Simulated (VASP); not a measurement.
# TiTeS: single point with r2SCAN0

TiTeS, a slab with vacuum:

```
Ti S Te
1.0
     3.55601    0.00000    0.00000
    -1.77800    3.07959    0.00000
     0.00000    0.00000   31.07882
Ti S Te
1 1 1
Direct
  0.33333 0.66667 0.29652
  0.66667 0.33333 0.33785
  0.66667 0.33333 0.23439
```

```yaml
Program: VASP 6.6.1
Task: single point
Functional: r2SCAN0
Potentials_or_basis: VASP PAW PBE potentials, release 64 (Ti_sv, S, Te)
Cutoff: 440 eV
k_mesh: 6 × 6 × 1
Occupations: gaussian, width 0.01 eV
Spin: no spin polarisation
Dipole_correction: yes
Grid_for_exact_exchange_PRECFOCK: Normal
Further_INCAR_settings: ALGO = Normal; EDIFF = 1e-06; NBANDS = 19
Share_of_exact_exchange: 0.25
```

```json
{
 "Largest force": "0.507 eV/Å",
 "Band gap on the k mesh": "1.75 eV (least direct gap 2.35 eV)"
}
```

Forces on the atoms (eV/Å):
```
Ti   0.000  0.000 -0.438
S    0.000  0.000 -0.069
Te   0.000  0.000  0.507
```

Levels at points of the mesh, in eV from the valence-band top:
```tsv
k point	band 9	band 10	band 11	band 12	band 13	band 14	band 15	band 16
(0.00, 0.00, 0.00)	-3.00	-1.81	0.00	0.00	3.38	4.18	4.18	4.81
(0.50, 0.00, 0.00)	-3.87	-3.25	-1.20	-0.60	1.75	3.52	3.91	4.43
```

Wall time 32 min on 1 thread of AMD EPYC 7R13 Processor (Zen 3), on a shared host, peak memory 0.43 GiB.

Caveat: the PAW data sets were made with another functional, which shifts forces and pressure a little; spin-orbit coupling is left out, which moves the levels of the heavy elements.
